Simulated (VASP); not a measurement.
## Pd: single point with RPBE

Crystal: Pd.

```
CELL_PARAMETERS angstrom
4.60825 0.00000 0.00000
-2.30412 3.99086 0.00000
0.00000 0.00000 2.74246
ATOMIC_POSITIONS crystal
Pd 0.00000 0.00000 0.00000
Pd 0.33333 0.66667 0.50000
Pd 0.66667 0.33333 0.50000
```

This isn't the form of Pd at room conditions, which is fcc.

- Program: VASP 6.6.1
- Task: single point
- Functional: RPBE
- Potentials or basis: VASP PAW PBE potentials, release 64 (Pd)
- Cutoff: 520 eV
- k mesh: 9 × 9 × 13
- Occupations: fermi-dirac, width 0.1 eV
- Spin: no spin polarisation
- Dipole correction: no
- Further INCAR settings: ALGO = Normal; EDIFF = 1e-07; NBANDS = 22

| Quantity | Value |
| --- | --- |
| Pressure | -5.0 GPa |
| Band gap on the k mesh | zero (bands 15 and 16 overlap by 0.73 eV) |

Stress tensor (GPa, compression positive):
```
-5.04  0.00  0.00
 0.00 -5.04  0.00
 0.00  0.00 -4.86
```

Levels at points of the mesh, in eV from the Fermi level:
```csv
k point,band 13,band 14,band 15,band 16,band 17,band 18
"(0.00, 0.00, 0.00)",-1.22,-1.22,0.07,0.07,6.96,6.96
```

Run time: 32 s on 1 thread of Intel(R) Xeon(R) 6975P-C (Granite Rapids), on a shared host, peak memory 0.21 GiB.

Caveat: the cell stands under tension; the PAW data sets were made with another functional, which shifts forces and pressure a little.
